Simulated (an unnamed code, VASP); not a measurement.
**Zn2Pb in VASP and in the unnamed code**

```
Zn Pb
1.0
     3.22935    0.00000    0.00000
    -1.61468    2.79670    0.00000
     0.00000    0.00000   14.65279
Zn Pb
4 2
Direct
  0.00000 0.00000 0.70161
  0.00000 0.00000 0.29839
  0.33333 0.66667 0.43433
  0.66667 0.33333 0.56567
  0.33333 0.66667 0.87808
  0.66667 0.33333 0.12192
```

Alike in both runs: functional PBE; k mesh 6 × 6 × 2; occupations gaussian, width 0.1 eV; no spin polarisation.

The unnamed code relaxed the structure, and its values are those at the end. VASP's run is a single point on that final structure, the one shown.

```csv
,VASP,unnamed code
version,VASP 6.6.1,unnamed code
potentials or method,"VASP PAW PBE potentials, release 64 (Zn, Pb_d)","scalar-relativistic, plane waves, PAW"
plane-wave cutoff (eV),520,420
valence electrons in the cell,76,76
```

The unnamed code gave:

| Quantity | Value |
| --- | --- |
| gap on the k mesh at the Fermi level (eV) | none |
| pressure (GPa) | 0.1 |
| rms of the force components (eV/Å) | 0.013 |

Estimate VASP's values.

gap on the k mesh at the Fermi level (eV): none; pressure (GPa): 0.2; rms of the force components (eV/Å): 0.012.

A gap of «none» marks a metal or a gap that the smearing closes.

The k mesh is coarse, so the values compare programs but aren't converged. Spin-orbit coupling is off throughout.

Cost of the runs:

- unnamed code: 60 s of wall time on 1 thread of an Arm Neoverse N1, started by `dft run input.yaml --threads 1 --pin off --max-ram 2560MiB --backend cpu --events-out ev --progress --plain --runs-dir out`.

Each run was timed once on a host shared with other jobs, which can slow it. The unnamed code's time covers its whole relaxation, of 5 steps. The unnamed code was a development build. These times show the scale of the cost.
